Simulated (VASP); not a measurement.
Input of a VASP 6.6.1 run:

INCAR

```
SYSTEM = BP
  PREC = Accurate
  ENCUT = 420
  EDIFF = 1E-6
  ISMEAR = 0
  SIGMA = 0.02
  LREAL = .FALSE.
  LASPH = .TRUE.
  NELM = 120
  ALGO = Normal
  ISIF = 2
  LWAVE = .FALSE.
  LCHARG = .TRUE.
  LDIPOL = .TRUE.
  IDIPOL = 3
  DIPOL = 0.5 0.5 0.500
  GGA = PE
  LELF = .TRUE.
  LVHAR = .TRUE.
  LVACPOTAV = .TRUE.
  NBANDS = 11
  GGA_COMPAT = .FALSE.
  NELMDL = -8
```

Contents of KPOINTS:

```
Automatic mesh
0
G
  12 12 1
  0 0 0
```

The input POSCAR:

```
BP
1.0
    3.4070000000      0.0000000000      0.0000000000
   -1.7035000000      2.9505485507      0.0000000000
    0.0000000000      0.0000000000     28.0000000000
B P
1 1
Direct
    0.3333333333      0.6666666667      0.5153035714
    0.6666666667      0.3333333333      0.4846964286
```

Potentials or basis: VASP PAW PBE potentials, release 64 (B, P).

Run with:

```bash
$ cat potpaw_PBE.64/B/POTCAR potpaw_PBE.64/P/POTCAR > POTCAR
$ mpirun -np 1 vasp_std > vasp.out
```

Question: What does it give for the largest force?

Answer: 4.561 eV/Å.

Question: Predict the band gap on the k mesh.

Answer: 0.33 eV (least direct gap 1.27 eV).

Forces on the atoms (eV/Å):
```
B    0.000  0.000 -4.561
P    0.000  0.000  4.561
```

Caveat: semilocal functionals underestimate gaps, and a narrow one can read as zero.

Run time: the PBE single point behind this (2 atoms in its input) took 88 s of wall time on one MPI rank of Intel Xeon 8481C. The host was shared with other jobs.
